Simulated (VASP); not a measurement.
Runs of VASP 6.6.1 on Hf3Ta2F. The structure is that of space group P6/mmm (No. 191), or close to it. The cells are those of the table. The cell was generated, and may not be a known phase.

| task | cell | k mesh | cutoff (eV) | gap on the mesh (eV) | pressure (GPa) | relaxed volume (Å³/atom) |
| --- | --- | --- | --- | --- | --- | --- |
| relaxation of cell and atoms | relaxed from a = 5.353, b = 5.353, c = 3.909 Å, angles 90.0, 90.0, 120.0°, 6 atoms | 6 × 6 × 4 | 600 | none | 0.0 | 23.29 |
| single point | a = 5.353, b = 5.353, c = 3.909 Å, angles 90.0, 90.0, 120.0°, 6 atoms | 6 × 6 × 4 | 520 | none | 63.8 | - |
| relaxation of cell and atoms | relaxed from a = 5.945, b = 5.945, c = 4.580 Å, angles 90.0, 90.0, 120.0°, 6 atoms | 6 × 6 × 8 | 600 | none | 0.0 | (a) |
| single point | a = 5.945, b = 5.945, c = 4.580 Å, angles 90.0, 90.0, 120.0°, 6 atoms | 6 × 6 × 4 | 520 | none | 0.0 | - |
| single point | a = 5.966, b = 5.966, c = 4.571 Å, angles 90.0, 90.0, 120.0°, 6 atoms | 6 × 6 × 8 | 520 | none | -0.3 | - |

Alike in all rows: level PBE; potentials or basis VASP PAW PBE potentials, release 64 (Hf_pv, Ta_pv, F); no spin polarisation; smearing gaussian 0.1 eV.

Question: Fill in the values left out.

Answer: (a) 23.42.

Caveats: some runs use coarse meshes; spin-orbit coupling is left out, which moves the levels of the heavy elements; the volume moved by over 15 % at a fixed basis, so the end points are rough (at least some runs).

A k mesh can miss the band edges, and the runs leave out spin-orbit coupling on Hf, Ta.

A gap of «none» marks levels without a gap at the run's occupations.

Wall time of the runs with 6 atoms in the input: PBE single point (3 runs), 2.1 to 7.4 min each; PBE cell relaxation (2 runs), 23 to 29 min each. They ran on one MPI rank of AMD EPYC 7571. Launch command: `mpirun -np 1 vasp_std > vasp.out`. Each time covers all that its run computed. The hosts were shared, so the times are rough.
